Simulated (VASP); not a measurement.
Wanted: the native input for a VASP 6.6.1 run.

```yaml
Task: single point
Functional: PBEsol
Potentials_or_basis: VASP PAW PBE potentials, release 64 (Hf_pv, N)
Cutoff: 520 eV
k_mesh: 12 × 12 × 12
Occupations: gaussian, width 0.1 eV
Spin: no spin polarisation
Dipole_correction: no
Further_INCAR_settings: ALGO = Normal; EDIFF = 1e-06; NBANDS = 28
```

The structure of Hf3N2 lies in POSCAR:

```
Hf3N2
1.0
    1.5966746458      0.8540793802      7.9914890489
   -1.5966746458      0.8540793802      7.9914890489
    0.0000000000     -1.9174283160      8.0165160910
Hf N
3 2
Direct
    0.7809118439      0.7809118439      0.7734422722
    0.2190881561      0.2190881561      0.2265577278
    0.0000000000      0.0000000000      0.0000000000
    0.6101482564      0.6101482564      0.6148824556
    0.3898517436      0.3898517436      0.3851175444
```

This cell differs from its parent crystal: strain along c alone, the other axes held: +4.0 %, then relaxed in part.

The input as run:

INCAR

```
  PREC = Accurate
  ENCUT = 520
  EDIFF = 1E-6
  ISMEAR = 0
  SIGMA = 0.1
  LREAL = False
  LASPH = True
  NELM = 80
  ALGO = Normal
  ISIF = 2
  LWAVE = False
  LCHARG = False
  GGA = PS
  NBANDS = 28
```

KPOINTS

```
Automatic mesh
0
Gamma
  12 12 12
```

Potentials or basis: VASP PAW PBE potentials, release 64 (Hf_pv, N).

Launch:

```console
$ cat potpaw_PBE.64/Hf_pv/POTCAR potpaw_PBE.64/N/POTCAR > POTCAR
$ mpirun -np 1 vasp_std > vasp.out
```

Results of the run:

- Pressure: -9.3 GPa
- Largest force: 0.073 eV/Å
- Band gap on the k mesh: zero (bands 20 and 21 overlap by 1.12 eV)

Caveat: the cell differs from its parent crystal (strain along c alone, the other axes held: +4.0 %, then relaxed in part); the stress differs along the axes, from -15 to -6 GPa; the PAW data sets were made with another functional, which shifts forces and pressure a little; spin-orbit coupling is left out, which moves the levels of the heavy elements.

Wall time 69 min on 1 thread of Intel(R) Xeon(R) 6975P-C (Granite Rapids) (shared host), peak memory 1.1 GiB.
